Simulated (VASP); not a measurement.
# I (P6_3/mmc) in VASP: single point with r2SCAN

Aim: the single point of I with r2SCAN.

Program: VASP 6.6.1. These are calculated values, not measurements. Logs are shortened: lines on timing, memory, paths and dates and some standing lists are left out, and cuts for length are marked.

## Step 1: The cell of the first run

The structure is hexagonal, space group P6_3/mmc (No. 194). Conventional cell: a = 3.587 Å, b = 3.587 Å, c = 6.764 Å, α = 90.00°, β = 90.00°, γ = 120.00°. I (site symmetry -6m2) has 12 I at 3.59 to 3.97 Å within 4.7 Å.

## Step 2: Single point, r2SCAN

POSCAR reads:

```
I
1.0
    1.7934130000      3.1062820000      0.0000000000
   -1.7934130000      3.1062820000      0.0000000000
    0.0000000000      0.0000000000      6.7643100000
I
2
Direct
    0.3333300000      0.3333400000      0.2500000000
    0.6666600000      0.6666700000      0.7500000000
```

INCAR.step1 reads:

```
SYSTEM = I
PREC     = Accurate       ! precision mode
ENCUT    = 550            ! plane-wave cutoff, eV
ISMEAR   = 0              ! smearing method
SIGMA    = 0.0248         ! smearing width, eV
LREAL    = .False.        ! projectors in reciprocal space
LASPH    = .True.         ! aspherical terms in the spheres
NELM     = 120            ! most SCF steps
NBANDS   = 14             ! bands
GGA      = PE             ! functional
ALGO     = Normal         ! electronic algorithm
EDIFF    = 1E-5           ! SCF threshold, eV
LWAVE    = .True.         ! write WAVECAR
LCHARG   = .False.        ! write CHGCAR
GGA_COMPAT= .False.
```

INCAR.step2 reads:

```
SYSTEM = I
PREC     = Accurate       ! precision mode
ENCUT    = 550            ! plane-wave cutoff, eV
EDIFF    = 1E-6           ! SCF threshold, eV
ISMEAR   = 0              ! smearing method
SIGMA    = 0.0248         ! smearing width, eV
LREAL    = .False.        ! projectors in reciprocal space
LASPH    = .True.         ! aspherical terms in the spheres
NELM     = 120            ! most SCF steps
ALGO     = Normal         ! electronic algorithm
ISIF     = 2              ! what is computed and relaxed
LWAVE    = .False.        ! write WAVECAR
LCHARG   = .False.        ! write CHGCAR
METAGGA  = R2SCAN         ! meta-GGA
LMIXTAU  = .True.       
NBANDS   = 14             ! bands
ISTART   = 1            
GGA_COMPAT= .False.
```

KPOINTS reads:

```
regular mesh
0
Gamma
  11 11 5
  0 0 0
```

Potentials or basis: VASP PAW PBE potentials, release 64 (I).

On the command line:

```console
cat potpaw_PBE.64/I/POTCAR > POTCAR
cp INCAR.step1 INCAR
mpirun -np 1 vasp_std > vasp.out
cp INCAR.step2 INCAR
mpirun -np 1 vasp_std > vasp.out
```

OUTCAR:

```text
SYSTEM = I
   PREC = Accurate
   ENCUT = 550
   EDIFF = 1E-6
   ISMEAR = 0
   LREAL = .False.
   LASPH = .True.
   NELM = 120
   ISIF = 2
   METAGGA = R2SCAN
   ISTART = 1

 ion  position               nearest neighbor table
   1  0.333  0.333  0.250-
   2  0.667  0.667  0.750-

  LATTYP: Found a hexagonal cell.
 ALAT       =     3.5868256233
 C/A-ratio  =     1.8858764575

  Lattice vectors:

 A1 = (   1.7934130000,  -3.1062820000,   0.0000000000)
 A2 = (   1.7934130000,   3.1062820000,   0.0000000000)
 A3 = (   0.0000000000,   0.0000000000,   6.7643100000)

Analysis of symmetry for initial positions (statically):
=====================================================================
 Subroutine PRICEL returns:
 Original cell was already a primitive cell.

 Routine SETGRP: Setting up the symmetry group for a
 hexagonal supercell.

 Subroutine GETGRP returns: Found  8 space group operations
 (whereof  2 operations were pure point group operations)
 out of a pool of 24 trial point group operations.

The static configuration has the point symmetry C_2 .
 The point group associated with its full space group is D_2h.

Analysis of symmetry for dynamics (positions and initial velocities):
=====================================================================
 Subroutine PRICEL returns:
 Original cell was already a primitive cell.

 Routine SETGRP: Setting up the symmetry group for a
 hexagonal supercell.

 Subroutine GETGRP returns: Found  8 space group operations
 (whereof  2 operations were pure point group operations)
 out of a pool of 24 trial point group operations.

The dynamic configuration has the point symmetry C_2 .
 The point group associated with its full space group is D_2h.

 Subroutine INISYM returns: Found  8 space group operations
 (whereof  2 operations are pure point group operations),
 and found     1 'primitive' translations

----------------------------------------------------------------------------------------

                                     Primitive cell

  volume of cell :      75.3659

  direct lattice vectors                    reciprocal lattice vectors
     1.793413000  3.106282000  0.000000000     0.278798024  0.160964137  0.000000000
    -1.793413000  3.106282000  0.000000000    -0.278798024  0.160964137  0.000000000
     0.000000000  0.000000000  6.764310000     0.000000000  0.000000000  0.147834739

  length of vectors
     3.586825623  3.586825623  6.764310000     0.321928239  0.321928239  0.147834739

  position of ions in fractional coordinates (direct lattice)
     0.333330000  0.333340000  0.250000000
     0.666660000  0.666670000  0.750000000

  ion indices of the primitive-cell ions
   primitive index   ion index
                 1           1
                 2           2

----------------------------------------------------------------------------------------

 KPOINTS: regular mesh

Automatic generation of k-mesh.
 Grid dimensions read from file:
 generate k-points for:   11   11    5

 Generating k-lattice:

  Cartesian coordinates                     Fractional coordinates (reciprocal lattice)
     0.025345275  0.014633103  0.000000000     0.090909091  0.000000000  0.000000000
    -0.025345275  0.014633103  0.000000000     0.000000000  0.090909091  0.000000000
     0.000000000  0.000000000  0.029566948     0.000000000  0.000000000  0.200000000

  Length of vectors
     0.029266204  0.029266204  0.029566948

  Shift w.r.t. Gamma in fractional coordinates (k-lattice)
     0.000000000  0.000000000  0.000000000

 Subroutine IBZKPT returns following result:
 ===========================================

 Found    108 irreducible k-points:

 Following reciprocal coordinates:
            Coordinates               Weight
  0.000000  0.000000  0.000000      1.000000
  0.090909 -0.000000  0.000000      4.000000
  0.090909  0.090909  0.000000      2.000000
  0.181818 -0.000000  0.000000      4.000000
  0.181818  0.181818  0.000000      2.000000
  0.272727  0.000000  0.000000      4.000000
[... 16 lines left out ...]
 -0.454545  0.090909  0.000000      4.000000
  0.454545 -0.454545  0.000000      2.000000
 [... further k-points ...]
   k-points           NKPTS =    108   k-points in BZ     NKDIM =    108   number of bands    NBANDS=     14
   number of dos      NEDOS =    301   number of ions     NIONS =      2
   total plane-waves  NPLWV =  42336
   dimension x,y,z NGX =    28 NGY =   28 NGZ =   54
   dimension x,y,z NGXF=    56 NGYF=   56 NGZF=  108
   ions per type =               2
   NGX,Y,Z   is equivalent  to a cutoff of  12.98, 12.98, 13.27 a.u.
   NGXF,Y,Z  is equivalent  to a cutoff of  25.96, 25.96, 26.54 a.u.
 SYSTEM =  I
   PREC   = accura    normal or accurate (medium, high low for compatibility)
   ISTART =      1    job   : 0-new  1-cont  2-samecut
   ICHARG =      0    charge: 1-file 2-atom 10-const
   ISPIN  =      1    spin polarized calculation?
   LNONCOLLINEAR =      F non collinear calculations
   LSORBIT =      F    spin-orbit coupling
   LASPH  =      T    aspherical Exc in radial PAW
   ENCUT  =  550.0 eV  40.42 Ry    6.36 a.u.   6.86  6.86 12.93*2*pi/ulx,y,z
   NELM   =    120;   NELMIN=  2; NELMDL=  0     # of ELM steps
   EDIFF  = 0.1E-05   stopping-criterion for ELM
   LREAL  =      F    real-space projection
   EDIFFG = 0.1E-04   stopping-criterion for IOM
   NSW    =      0    number of steps for IOM
   IBRION =     -1    ionic relax: 0-MD 1-quasi-New 2-CG
   NFREE  =      0    steps in history (QN), initial steepest desc. (CG)
   ISIF   =      2    stress and relaxation
   ISYM   =      2    0-nonsym 1-usesym 2-fastsym
   POTIM  = 0.5000    time-step for ionic-motion
   TEBEG  =    0.0;   TEEND  =   0.0 temperature during run
   PSTRESS=    0.0 pullay stress
   NELECT =      14.0000    total number of electrons
   NUPDOWN=      -1.0000    fix difference up-down
   EMIN   =  10.00;   EMAX   =-10.00  energy-range for DOS
   EFERMI =   0.00;   METHOD = LEGACY
   ISMEAR =     0;   SIGMA  =   0.02  broadening in eV -4-tet -1-fermi 0-gaus
   EFERMI_NEDOS =   21; number of points for ismear=-14 and -15
   IALGO  =     38    algorithm
   IMIX   =      4    mixing-type and parameters
     AMIX     =   0.40;   BMIX     =  1.00
     AMIX_MAG =   1.60;   BMIX_MAG =  1.00
  volume/ion in A,a.u.               =      37.68       254.30
  Fermi-wavevector in a.u.,A,eV,Ry     =   0.934098  1.765190 11.871624  0.872540
  Thomas-Fermi vector in A             =   2.060868
   LORBIT       =      0    0 simple, 1 ext, 2 COOP (PROOUT), +10 PAW based schemes
   METAGGA = R2SCAN    functional components
   LHFCALC =     F    Hartree Fock is set to
   AEXX    =    0.0000 exact exchange contribution
   IVDW    =     0    specifies the selected vdW correction
   LEPSILON=     F    determine dielectric tensor
   LRPA    =     F    only Hartree local field effects (RPA)
 non-spin polarized calculation
 Gauss-broadening in eV      SIGMA  =   0.02
  energy-cutoff  :      550.00
  volume of cell :       75.37
 maximum number of plane-waves:      2224
   NGX = 13   NGY = 13   NGZ = 25

 number of electron      14.0000000 magnetization

 Free energy of the ion-electron system (eV)
  ---------------------------------------------------
  ext. energy  EPLUGINS =         0.00000000
  ---------------------------------------------------
  free energy    TOTEN  =       -48.12556498 eV

  energy without entropy =      -48.12448008  energy(sigma->0) =      -48.12502253

 E-fermi :   3.2595     XC(G=0):  -9.1327

 val. band max:        3.2539817139   @ k =   0.3636   0.0909   0.4000
 cond. band min:       3.2599977756   @ k =   0.4545   0.4545   0.4000
 fundamental gap:      0.0060160617
 Fermi energy:         3.2595094615

 k-point     1 :       0.0000    0.0000    0.0000
  band No.  band energies     occupation
      1     -10.1789      2.00000
      2      -9.4081      2.00000
      3      -0.6484      2.00000
      4       3.3659      0.00000
      5       4.2879      0.00000
      6       4.2879      0.00000
      7       4.6322      0.00000
      8       4.6323      0.00000
      9      10.5689      0.00000
     10      11.5261      0.00000
     11      12.7236      0.00000
     12      13.9327      0.00000
     13      13.9327      0.00000
     14      14.6015      0.00000

 k-point     2 :       0.0909   -0.0000    0.0000
  band No.  band energies     occupation
      1     -10.0914      2.00000
      2      -9.3340      2.00000
      3      -0.5432      2.00000
      4       3.3840      0.00000
      5       3.6816      0.00000
      6       4.0858      0.00000
      7       4.1207      0.00000
      8       4.5439      0.00000
      9      10.7822      0.00000
     10      11.9797      0.00000
     11      12.9284      0.00000
     12      13.6268      0.00000
     13      14.1684      0.00000
     14      14.2747      0.00000

 k-point     3 :       0.0909    0.0909    0.0000
  band No.  band energies     occupation
      1     -10.0914      2.00000
      2      -9.3340      2.00000
      3      -0.5432      2.00000
      4       3.3840      0.00000
      5       3.6816      0.00000
      6       4.0858      0.00000
      7       4.1207      0.00000
      8       4.5439      0.00000
      9      10.7822      0.00000
     10      11.9797      0.00000
     11      12.9283      0.00000
     12      13.6268      0.00000
     13      14.1684      0.00000
     14      14.2747      0.00000
[... 324 lines left out ...]
 k-point    23 :      -0.4545    0.0909    0.0000
  band No.  band energies     occupation
      1      -8.6227      2.00000
      2      -8.3625      2.00000
      3      -0.7785      2.00000
      4      -0.2880      2.00000
      5       1.5785      2.00000
      6       2.3840      2.00000
      7       2.7381      2.00000
      8       3.0991      2.00000
      9       9.9052      0.00000
     10      10.4494      0.00000
     11      11.6551      0.00000
     12      13.3521      0.00000
     13      13.4278      0.00000
     14      14.3497      0.00000

 k-point    24 :       0.4545   -0.4545    0.0000
  band No.  band energies     occupation
      1      -8.6227      2.00000
      2      -8.3625      2.00000
      3      -0.7785      2.00000
      4      -0.2880      2.00000
      5       1.5785      2.00000
      6       2.3840      2.00000
      7       2.7380      2.00000
      8       3.0991      2.00000
      9       9.9053      0.00000
     10      10.4494      0.00000
     11      11.6551      0.00000
     12      13.3521      0.00000
     13      13.4278      0.00000
     14      14.3497      0.00000

 [... further k-points ...]

------------------------ aborting loop because EDIFF is reached ----------------------------------------

  FORCE on cell =-STRESS in cart. coord.  units (eV):
  Direction    XX          YY          ZZ          XY          YZ          ZX
  --------------------------------------------------------------------------------------
  -------------------------------------------------------------------------------------
  Total       -1.3283533     -1.3284624      1.1458544     -0.0000000      0.0000000      0.0000000
  in kB      -28.2390109    -28.2413312     24.3593291     -0.0000000      0.0000000      0.0000000
  external PRESSURE =     -10.7070043 kB  Pullay stress =       0.0000000 kB

 VOLUME and BASIS-vectors are now :
 -----------------------------------------------------------------------------
  energy-cutoff  :      550.00
  volume of cell :       75.37
      direct lattice vectors                 reciprocal lattice vectors
     1.793413000  3.106282000  0.000000000     0.278798024  0.160964137  0.000000000
    -1.793413000  3.106282000  0.000000000    -0.278798024  0.160964137  0.000000000
     0.000000000  0.000000000  6.764310000     0.000000000  0.000000000  0.147834739

 POSITION                                       TOTAL-FORCE (eV/Angst)
 -----------------------------------------------------------------------------------
     -0.00002      2.07087      1.69108         0.000000     -0.000004     -0.000000
     -0.00002      4.14170      5.07323         0.000000      0.000004      0.000000
 -----------------------------------------------------------------------------------
    total drift:                                0.000000     -0.000000     -0.000000

  FREE ENERGIE OF THE ION-ELECTRON SYSTEM (eV)
  ---------------------------------------------------
  free  energy   TOTEN  =       -48.1255649805 eV

  energy  without entropy=      -48.1244800796  energy(sigma->0) =      -48.12502253
```

It took 6.9 min on 1 thread of Intel Xeon 8481C, shared host; peak memory 0.27 GiB.

What came out:

* Free energy: -48.1256 eV
* Pressure: -1.1 GPa
* Band gap on the k mesh: zero (bands 7 and 8 overlap by 2.13 eV)

Stress tensor (GPa, compression positive):
```
-2.82  0.00  0.00
 0.00 -2.82  0.00
 0.00  0.00  2.44
```

Caveat: the stress differs along the axes, from -3 to 2 GPa; the PAW data sets were made with another functional, which shifts forces and pressure a little; spin-orbit coupling is left out, which moves the levels of the heavy elements.
